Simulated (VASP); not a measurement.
InBiO2: single point with PBE

Crystal: InBiO2.

```
CELL_PARAMETERS angstrom
3.38750 0.00000 0.00000
-1.69375 2.93366 0.00000
0.00000 0.00000 13.87609
ATOMIC_POSITIONS crystal
In 0.00000 0.00000 0.00000
In 0.00000 0.00000 0.50000
Bi 0.66667 0.33333 0.75000
Bi 0.33333 0.66667 0.25000
O 0.66667 0.33333 0.57747
O 0.33333 0.66667 0.42253
O 0.66667 0.33333 0.92253
O 0.33333 0.66667 0.07747
```

The cell was generated, and may not be a known phase.

```yaml
Program: VASP 6.6.1
Task: single point
Functional: PBE
Potentials_or_basis: VASP PAW PBE potentials, release 64 (In_d, Bi_d, O)
Cutoff: 600 eV
k_mesh: 4 × 4 × 1
Occupations: gaussian, width 0.15 eV
Spin: no spin polarisation
Dipole_correction: no
Further_INCAR_settings: ALGO = Normal; EDIFF = 1e-06; NBANDS = 50
```

| Item | Value |
| --- | --- |
| Pressure | 0.2 GPa |
| Largest force | 0.095 eV/Å |
| Band gap on the k mesh | zero (bands 40 and 41 overlap by 1.32 eV) |

Forces on the atoms (eV/Å):
```
In   0.000  0.000  0.000
In   0.000  0.000  0.000
Bi   0.000  0.000  0.000
Bi   0.000  0.000  0.000
O    0.000  0.000  0.095
O    0.000  0.000 -0.095
O    0.000  0.000 -0.095
O    0.000  0.000  0.095
```

Stress tensor (GPa, compression positive):
```
0.15 0.00 0.00
0.00 0.15 0.00
0.00 0.00 0.39
```

Levels at points of the mesh, in eV from the Fermi level:
| k point | band 36 | band 37 | band 38 | band 39 | band 40 | band 41 | band 42 | band 43 |
| --- | --- | --- | --- | --- | --- | --- | --- | --- |
| (0.00, 0.00, 0.00) | -2.56 | -2.56 | -2.54 | -1.44 | 1.08 | 1.27 | 3.41 | 3.70 |
| (0.50, 0.00, 0.00) | -3.85 | -2.76 | -2.56 | -2.45 | -2.05 | 2.67 | 2.76 | 2.79 |

Wall time 33 s on 1 thread of Intel Xeon 8481C, on a shared host, peak memory 0.29 GiB.

Caveat: the k points lie up to 0.54 Å⁻¹ apart, too coarse for converged energies and pressures of a metal; spin-orbit coupling is left out, which moves the levels of the heavy elements.
